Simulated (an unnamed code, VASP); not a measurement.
**Cr: VASP beside the unnamed code**

```
Cr
1.0
     3.82797    0.00000    0.00000
    -1.91399    3.31512    0.00000
     0.00000    0.00000    4.36290
Cr
4
Direct
  0.00000 0.00000 0.25000
  0.00000 0.00000 0.75000
  0.33333 0.66667 0.75000
  0.66667 0.33333 0.25000
```

Alike in both runs: functional PBE; k mesh 12 × 12 × 10; occupations gaussian, width 0.1 eV; no spin polarisation.

The unnamed code relaxed the structure, and its values are those at the end. VASP's run is a single point on that final structure, the one shown.

```csv
,VASP,unnamed code
version,VASP 6.6.1,unnamed code
potentials or method,"VASP PAW PBE potentials, release 64 (Cr_sv)","scalar-relativistic, plane waves, PAW"
plane-wave cutoff (eV),700,420
valence electrons in the cell,56,56
```

|  | VASP | unnamed code | unnamed code less VASP |
| --- | --- | --- | --- |
| gap on the k mesh at the Fermi level (eV) | none | none | - |
| pressure (GPa) | -0.7 | 0.0 | +0.66 |

A gap of «none» marks a metal or a gap that the smearing closes. The functional is the same, so the differences come from potentials, cutoffs and numerics.
